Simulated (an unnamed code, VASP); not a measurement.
## Two plane-wave programs on P

```
CELL_PARAMETERS angstrom
5.50300 0.00000 0.00000
-1.99327 10.70009 0.00000
-1.88123 -1.26579 10.78810
ATOMIC_POSITIONS crystal
P 0.07419 0.00247 0.67802
P 0.92581 0.99753 0.32198
P 0.59157 0.17722 0.52922
P 0.40843 0.82278 0.47078
P 0.16263 0.05123 0.18938
P 0.83737 0.94877 0.81062
P 0.77774 0.37360 0.55505
P 0.22226 0.62640 0.44495
P 0.68802 0.31490 0.02641
P 0.31198 0.68510 0.97359
P 0.24034 0.01126 0.87186
P 0.75966 0.98874 0.12814
P 0.51500 0.30808 0.67157
P 0.48500 0.69192 0.32843
P 0.37833 0.31956 0.47750
P 0.62167 0.68044 0.52250
P 0.06563 0.37416 0.13526
P 0.93437 0.62584 0.86474
P 0.01211 0.14518 0.81346
P 0.98789 0.85482 0.18654
P 0.79376 0.49419 0.14244
P 0.20624 0.50581 0.85756
P 0.75015 0.31893 0.22608
P 0.24985 0.68107 0.77392
```

Alike in both runs: task electric field gradients; functional PBE; k mesh 6 × 3 × 3; occupations fermi-dirac, width 0.02 eV; no spin polarisation.

|  | VASP | unnamed code |
| --- | --- | --- |
| version | VASP 6.6.1 | unnamed code |
| potentials or method | VASP PAW PBE potentials, release 64 (P) | plane-wave PAW, scalar-relativistic |
| plane-wave cutoff (eV) | 520 | 420 |
| valence electrons in the cell | 120 | 120 |

VASP gave:

- gap on the k mesh at the Fermi level (eV): 3.21
- pressure (GPa): 3.4
- traceless stress, the component that is largest in VASP (GPa): -0.23
- rms of the force components (eV/Å): 0.528
- size of Vzz on the site where it differs most (V/Å²): 6.0

Q: Which values does the unnamed code return?

A: gap on the k mesh at the Fermi level (eV): 3.22; pressure (GPa): 3.8; traceless stress, the component that is largest in VASP (GPa): -0.23; rms of the force components (eV/Å): 0.620; size of Vzz on the site where it differs most (V/Å²): 2.2.

Atom by atom the forces differ by 0.093 eV/Å (rms over components).

How long it took:

- unnamed code: 26 s of wall time on 4 threads of an Intel Xeon 6975P-C (Granite Rapids), started by `dft run input.yaml --threads 4 --pin off --max-ram 8192MiB --backend cpu --events-out ev --progress --plain --runs-dir out`.

Each time is that of a single run on a host shared with other jobs, which can slow it. A time includes anything else that the run computed. The unnamed code was a development build.
